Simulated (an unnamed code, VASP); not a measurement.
# LiHF2: VASP beside the unnamed code

File INCAR:

```
PREC = Accurate ; ENCUT = 520
EDIFF = 1E-6 ; ISMEAR = 0
SIGMA = 0.05 ; LREAL = False
LASPH = True ; NELM = 100
ALGO = Normal ; ISIF = 2
LWAVE = False ; LCHARG = False
GGA = CA ; NBANDS = 17
```

KPOINTS

```
Automatic mesh
0
Gamma
  10 10 6
```

POSCAR

```
LiHF2
1.0
    2.4860430577     -1.4443319299     -0.2500849206
    2.4860430577      1.4401762889     -0.2248454736
   -2.8576321075      0.0404443278      4.6222088918
Li H F
1 1 2
Direct
    0.0000000000      0.0000000000      0.0000000000
    0.0000000000      0.0000000000      0.5000000000
    0.1772074550      0.1772074550      0.7624074440
    0.8227925450      0.8227925450      0.2375925560
```

Input for the unnamed code:

```yaml
crystal:
  lattice:
    - [2.4860430577, -1.4443319299, -0.2500849206]
    - [2.4860430577, 1.4401762889, -0.2248454736]
    - [-2.8576321075, 0.0404443278, 4.6222088918]
  atoms:
    - { symbol: Li, position: [0.0, 0.0, 0.0] }
    - { symbol: H, position: [0.0, 0.0, 0.5] }
    - { symbol: F, position: [0.177207455, 0.177207455, 0.762407444] }
    - { symbol: F, position: [0.822792545, 0.822792545, 0.237592556] }
basis:
  ecutwfc: 420
kpoints:
  mp_grid: { grid: [10, 10, 6] }
hamiltonian:
  xc: lda
scf:
  occupations: { method: gaussian, width: 0.05 }
output:
  forces: true
  stress: true
  eigenvalues: true
```

Change from the starting cell: strain +0.0175 x Voigt [0, 0, 0, 1, 0, 0], atoms carried along.

Alike in both runs: task single point; functional LDA; k mesh 10 × 10 × 6; occupations gaussian, width 0.05 eV; no spin polarisation.

```csv
,VASP,unnamed code
version,VASP 6.6.1,unnamed code
potentials or method,"VASP PAW LDA potentials, release 64 (Li_sv, H, F), cutoff 520 eV","scalar-relativistic, plane waves, PAW"
valence electrons in the cell,18,18
```

|  | VASP | unnamed code | unnamed code less VASP |
| --- | --- | --- | --- |
| gap on the k mesh at the Fermi level (eV) | 8.20 | 8.24 | +0.039 |
| least direct gap on the mesh (eV) | 8.44 | 8.48 | +0.038 |
| rms of the force components (eV/Å) | 0.041 | 0.015 | -0.0257 |

LDA's correlation is that of Perdew and Zunger in VASP and of Perdew and Wang (1992) in the unnamed code. Atom by atom the forces differ by 0.039 eV/Å (rms over components).

Noted on VASP's run: the cutoff is short for stress, so the pressure is rough.
